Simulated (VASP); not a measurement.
Input of a VASP 6.6.1 run:

Contents of INCAR:

```
PREC = Accurate
ENCUT = 520
EDIFF = 1E-6
ISMEAR = 0
SIGMA = 0.1
LREAL = F
LASPH = T
NELM = 120
ALGO = Normal
ISIF = 2
LWAVE = F
LCHARG = F
LDIPOL = T
IDIPOL = 3
DIPOL = 0.5 0.5 0.500
GGA = PE
IVDW = 12
NBANDS = 15
GGA_COMPAT = F
NELMDL = -8
```

File KPOINTS:

```
Automatic mesh
0
Gamma
  6 6 1
```

POSCAR

```
MgI2
1.0
    4.1241540514      0.0000000000      0.0000000000
   -2.0620770257      3.5716221776      0.0000000000
    0.0000000000      0.0000000000     32.7072668189
I Mg
2 1
Direct
    0.3333333333      0.6666666667      0.4487325947
    0.6666666667      0.3333333333      0.5512674053
    0.0000000000      0.0000000000      0.5000000000
```

Potentials or basis: VASP PAW PBE potentials, release 64 (I, Mg).

Launch:

```sh
$ cat potpaw_PBE.64/I/POTCAR potpaw_PBE.64/Mg/POTCAR > POTCAR
$ mpirun -np 1 vasp_std > vasp.out
```

Question: Estimate the dispersion energy per atom.

Answer: -0.236 eV.

Question: What does it give for the largest force?

Answer: 0.029 eV/Å.

Forces in eV/Å, atoms in the order of the input:
```
I    0.000  0.000 -0.029
I    0.000  0.000  0.029
Mg   0.000  0.000  0.000
```

Caveat: the cell differs from its parent crystal (a layer taken out of the bulk).

Run time: the PBE+D3(BJ) single point behind this (3 atoms in its input) needed 2.2 min of wall time on one MPI rank of Intel Xeon 8481C. The host was shared with other jobs.
